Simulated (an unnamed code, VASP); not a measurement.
**Two plane-wave programs on KAs2**

File INCAR:

```
ALGO = Normal ; EDIFF = 1E-7
EDIFFG = -0.04 ; ENCUT = 600
GGA = PE ; IBRION = 2
ISIF = 3 ; ISMEAR = 0
LASPH = True ; LCHARG = False
LREAL = False ; LWAVE = False
NELM = 100 ; NSW = 90
PREC = Accurate ; SIGMA = 0.1
```

File KPOINTS:

```
k-points
0
Gamma
  4 4 4
```

File POSCAR:

```
KAs2
1.0
    3.7707963200      0.0000000000      0.0000000000
    0.0000000000      3.7707963200      0.0000000000
    0.0000000000      0.0000000000      4.4437235600
K As
1 2
Direct
    0.0000000000      0.0000000000      0.5000000000
    0.0000000000      0.5000000000      0.0000000000
    0.5000000000      0.0000000000      0.0000000000
```

Input for the unnamed code:

```yaml
crystal:
  lattice:
    - [3.77079632, 0.0, 0.0]
    - [0.0, 3.77079632, 0.0]
    - [0.0, 0.0, 4.44372356]
  atoms:
    - { symbol: K, position: [0.0, 0.0, 0.5] }
    - { symbol: As, position: [0.0, 0.5, 0.0] }
    - { symbol: As, position: [0.5, 0.0, 0.0] }
basis:
  ecutwfc: 420
kpoints:
  mp_grid: { grid: [4, 4, 4] }
hamiltonian:
  xc: pbe
scf:
  occupations: { method: gaussian, width: 0.1 }
  lower_state_search: "off"
output:
  forces: true
  stress: true
  eigenvalues: true
relax:
  adjacent_minimum: "off"
  f_tol: 0.04
  max_steps: 70
  cell: { stress_tol: 0.4 }
```

Alike in both runs: task relaxation of cell and atoms; functional PBE; k mesh 4 × 4 × 4; occupations gaussian, width 0.1 eV; no spin polarisation.

```csv
,VASP,unnamed code
version,VASP 6.6.1,unnamed code
potentials or method,"VASP PAW PBE potentials, release 64 (K_sv, As)","scalar-relativistic, plane waves, PAW"
plane-wave cutoff (eV),600,420
valence electrons in the cell,19,39
```

|  | VASP | unnamed code | unnamed code less VASP |
| --- | --- | --- | --- |
| gap on the k mesh at the Fermi level, each at its own relaxed structure (eV) | none | none | - |
| relaxed volume (Å³/atom) | 28.16 | 28.08 | -0.083 |
| relaxed length of the cell vector where the two differ most in proportion (Å) | 5.722 | 5.704 | -0.0180 |

A gap of «none» marks a metal or a gap that the smearing closes. VASP's potentials hold 19 valence electrons a cell and the unnamed code's 39, so a difference there can come from the potentials and not from the codes.

The k mesh is coarse, so the values compare programs but aren't converged. Noted on VASP's run: the volume moved by over 15 %.

Run times:

- unnamed code: 19 s of wall time on 1 thread of an Arm Neoverse V2, started by `dft run input.yaml --threads 1 --pin off --max-ram 2048MiB --backend cpu --events-out ev --progress --plain --runs-dir out`.

Each run was timed once on a shared host, so it is rough. The unnamed code's time covers its whole relaxation, of 10 steps. The unnamed code was a development build.
